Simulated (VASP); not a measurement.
Here is a VASP 6.6.1 calculation.

File INCAR:

```
SYSTEM = MnS
ALGO = Normal
EDIFF = 1E-6
ENCUT = 500
GGA_COMPAT = .FALSE.
ISIF = 2
ISMEAR = 0
ISPIN = 2
LASPH = .TRUE.
LCHARG = .TRUE.
LELF = .TRUE.
LMAXMIX = 4
LORBIT = 11
LREAL = .FALSE.
LVHAR = .TRUE.
LWAVE = .FALSE.
MAGMOM = 5 5 0 0
NBANDS = 31
NELM = 200
PREC = Accurate
SIGMA = 0.1
```

The input KPOINTS:

```
k-points
0
G
  6 6 6
  0 0 0
```

File POSCAR:

```
MnS
1.0
    1.8299960137      1.0565486912      5.9418405555
   -1.8299960137      1.0565486912      5.9418405555
    0.0000000000     -2.1130973823      5.9418405555
Mn S
2 2
Direct
    0.0000000000      0.0000000000      0.0000000000
    0.5000000000      0.5000000000      0.5000000000
    0.7499995500      0.7499995500      0.7499995500
    0.2500004500      0.2500004500      0.2500004500
```

Potentials or basis: VASP PAW LDA potentials, release 64 (Mn_pv, S).

Launch:

```console
$ cat potpaw_LDA.64/Mn_pv/POTCAR potpaw_LDA.64/S/POTCAR > POTCAR
$ mpirun -np 1 vasp_std > vasp.out
```

Q: Estimate the net moment.

A: 8.78 μB per cell.

Q: Predict the site moments.

A: Mn +3.99; S +0.08 μB.

Q: Estimate the pressure.

A: -12.2 GPa.

Stress tensor (GPa, compression positive):
```
-12.35   0.00   0.00
  0.00 -12.35   0.00
  0.00   0.00 -11.85
```

Caveat: the cell stands under tension.

The LDA single point behind this (4 atoms in its input) needed 3.8 min of wall time on one MPI rank of Intel Xeon 8481C. The host was shared, so the time is rough.
